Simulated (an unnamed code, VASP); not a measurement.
AlGa3N4 in VASP and in the unnamed code

```xyz
8
Lattice="4.4653 0.0000 0.0000 0.0000 4.4653 0.0000 0.0000 0.0000 4.4653" Properties=species:S:1:pos:R:3 pbc="T T T"
Al    0.0000    0.0000    0.0000
Ga    2.2857    2.1796    0.0000
Ga    2.2857   -0.0530    2.2327
Ga    0.0530    2.1796    2.2327
N     3.3729    3.3729    1.0924
N     3.3729    1.0924    3.3729
N     1.0924    3.3729    3.3729
N     1.0924    1.0924    1.0924
```

Change from the starting cell: all Ga atoms moved +0.075 Å, as atom 2 along Cartesian [1 -1 0].

Alike in both runs: task single point; functional r2SCAN; k mesh 6 × 6 × 6; occupations gaussian, width 0.05 eV; no spin polarisation.

```csv
,VASP,unnamed code
version,VASP 6.6.1,unnamed code
potentials or method,"VASP PAW PBE potentials, release 64 (Al, Ga_d, N)","scalar-relativistic, plane waves, PAW"
plane-wave cutoff (eV),520,500
valence electrons in the cell,62,62
```

The unnamed code gave:

| Property | Result |
| --- | --- |
| gap on the k mesh at the Fermi level (eV) | 2.67 |
| least direct gap on the mesh (eV) | 2.67 |
| pressure (GPa) | 0.5 |
| traceless stress, the component that is largest in VASP (GPa) | -2.49 |
| rms of the force components (eV/Å) | 0.523 |

Q: Which values does VASP return?

A: gap on the k mesh at the Fermi level (eV): 2.67; least direct gap on the mesh (eV): 2.67; pressure (GPa): 1.2; traceless stress, the component that is largest in VASP (GPa): -2.61; rms of the force components (eV/Å): 0.533.

VASP's potentials were made for PBE, not for r2SCAN. Atom by atom the forces differ by 0.034 eV/Å (rms over components). With one functional, cell and mesh, what is left measures potentials, basis and numerics.

Run times:

- unnamed code: 24 s of wall time on 2 threads of an Arm Neoverse V2, started by `dft run input.yaml --threads 2 --pin off --max-ram 5120MiB --backend cpu --events-out ev --progress --plain --runs-dir out`.

Each run was timed once on a host shared with other jobs, which can slow it. A time includes anything else that the run computed. The unnamed code was a development build.
